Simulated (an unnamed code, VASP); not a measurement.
# Two plane-wave programs on SnO

```
Sn O
1.0
     3.82016    0.00000    0.00000
     0.00000    3.82016    0.00000
     0.00000    0.00000   22.22608
Sn O
4 4
Direct
  0.75000 0.25000 0.20246
  0.25000 0.75000 0.30878
  0.50000 0.25000 0.49775
  0.00000 0.75000 0.60407
  0.25000 0.25000 0.25562
  0.75000 0.75000 0.25562
  0.00000 0.25000 0.55091
  0.50000 0.75000 0.55091
```

Alike in both runs: task single point; functional PBE; dispersion D3(BJ); k mesh 7 × 7 × 1; occupations gaussian, width 0.05 eV; no spin polarisation.

```csv
,VASP,unnamed code
version,VASP 6.6.1,unnamed code
potentials or method,"VASP PAW PBE potentials, release 64 (Sn_d, O)","scalar-relativistic, plane waves, PAW"
plane-wave cutoff (eV),520,420
valence electrons in the cell,80,80
```

VASP gave:

| Property | Result |
| --- | --- |
| gap on the k mesh at the Fermi level (eV) | 2.56 |
| least direct gap on the mesh (eV) | 2.58 |
| rms of the force components (eV/Å) | 0.054 |

Estimate the unnamed code's values.

gap on the k mesh at the Fermi level (eV): 2.60; least direct gap on the mesh (eV): 2.62; rms of the force components (eV/Å): 0.022.

The unnamed code's warnings: xc potential rough in thin density.

Cost of the runs:

- unnamed code: 13 s of wall time on 2 threads of an AMD EPYC 7R43 (Zen 3), started by `dft run input.yaml --threads 2 --pin off --max-ram 6144MiB --backend cpu --events-out ev --progress --plain --runs-dir out`.

Each time is that of a single run on a shared host, so it is rough. A run may also have computed things that aren't shown. The unnamed code was a development build. These times show the scale of the cost.
